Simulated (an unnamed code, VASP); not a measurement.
# Lu2Tl in VASP and in the unnamed code

```
Lu Tl
1.0
     5.28244    0.00000    0.00000
    -2.64122    4.57473    0.00000
     0.00000    0.00000    6.58125
Lu Tl
4 2
Direct
  0.33330 0.66670 0.75000
  0.66660 0.33330 0.25000
  0.00000 0.00000 0.00000
  0.00000 0.00000 0.50000
  0.33330 0.66670 0.25000
  0.66660 0.33330 0.75000
```

Alike in both runs: task single point; functional PBE; k mesh 7 × 7 × 5; no spin polarisation.

|  | VASP | unnamed code |
| --- | --- | --- |
| version | VASP 6.6.1 | unnamed code |
| potentials or method | VASP PAW PBE potentials, release 64 (Lu, Tl_d) | PAW plane waves |
| plane-wave cutoff (eV) | 520 | 420 |
| occupations | fermi-dirac, width 0.1 eV | fermi-dirac |
| valence electrons in the cell | 126 | 126 |

|  | VASP | unnamed code | unnamed code less VASP |
| --- | --- | --- | --- |
| pressure (GPa) | 0.7 | 0.6 | -0.07 |

The unnamed code's warnings: structure snapped to symmetry.

Neither program's run includes spin-orbit coupling.
